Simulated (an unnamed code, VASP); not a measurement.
CsPbBr3 in VASP and in the unnamed code

Contents of INCAR:

```
SYSTEM = CsPbBr3
PREC = Accurate ; ENCUT = 520
EDIFF = 1E-6 ; ISMEAR = 0
SIGMA = 0.05 ; LREAL = .FALSE.
LASPH = .TRUE. ; NELM = 60
ALGO = Normal ; ISIF = 2
LWAVE = .FALSE. ; LCHARG = .TRUE.
GGA = PS ; LELF = .TRUE.
LVHAR = .TRUE. ; NBANDS = 30
```

Contents of KPOINTS:

```
Automatic mesh
0
G
  6 6 6
  0 0 0
```

Contents of POSCAR:

```
CsPbBr3
1.0
    5.8700000000      0.0000000000      0.0000000000
    0.0000000000      6.1341500000      0.0000000000
    0.0000000000      0.0000000000      5.8700000000
Cs Pb Br
1 1 3
Direct
    0.0000000000      0.0000000000      0.0000000000
    0.5000000000      0.5000000000      0.5000000000
    0.0000000000      0.5000000000      0.5000000000
    0.5000000000      0.0000000000      0.5000000000
    0.5000000000      0.5000000000      0.0000000000
```

Input for the unnamed code:

```yaml
crystal:
  lattice:
    - [5.87, 0.0, 0.0]
    - [0.0, 6.13415, 0.0]
    - [0.0, 0.0, 5.87]
  atoms:
    - { symbol: Cs, position: [0.0, 0.0, 0.0] }
    - { symbol: Pb, position: [0.5, 0.5, 0.5] }
    - { symbol: Br, position: [0.0, 0.5, 0.5] }
    - { symbol: Br, position: [0.5, 0.0, 0.5] }
    - { symbol: Br, position: [0.5, 0.5, 0.0] }
basis:
  ecutwfc: 420
kpoints:
  mp_grid: { grid: [6, 6, 6] }
hamiltonian:
  xc: pbesol
scf:
  occupations: { method: gaussian, width: 0.05 }
output:
  forces: true
  stress: true
  eigenvalues: true
```

Change from the starting cell: strain +0.0450 x Voigt [0, 1, 0, 0, 0, 0], atoms carried along.

Alike in both runs: task single point; functional PBEsol; k mesh 6 × 6 × 6; occupations gaussian, width 0.05 eV; no spin polarisation.

|  | VASP | unnamed code |
| --- | --- | --- |
| version | VASP 6.6.1 | unnamed code |
| potentials or method | VASP PAW PBE potentials, release 64 (Cs_sv, Pb_d, Br) | scalar-relativistic, plane waves, PAW |
| plane-wave cutoff (eV) | 520 | 420 |
| valence electrons in the cell | 44 | 44 |

```tsv
	VASP	unnamed code	unnamed code less VASP
gap on the k mesh at the Fermi level (eV)	1.40	1.40	-0.001
least direct gap on the mesh (eV)	1.40	1.40	-0.001
pressure (GPa)	-0.8	-0.7	+0.01
traceless stress, the component that is largest in VASP (GPa)	-1.02	-1.01	+0.003
```

VASP's potentials were made for PBE, not for PBEsol.

Neither program's run includes spin-orbit coupling.

Run times:

|  | VASP | unnamed code |
| --- | --- | --- |
| wall time | not given | 9.3 s |
| run on | 1 core | 1 thread |
| processor | Intel Xeon 6975P-C (Granite Rapids) | Arm Neoverse V2 |
| launch command | `mpirun -np 1 vasp_std > vasp.out` | `dft run input.yaml --threads 1 --pin off --max-ram 2560MiB --backend cpu --events-out ev --progress --plain --runs-dir out` |

Each time is that of a single run on a shared host, so it is rough. A run may also have computed things that aren't shown. The unnamed code was a development build.
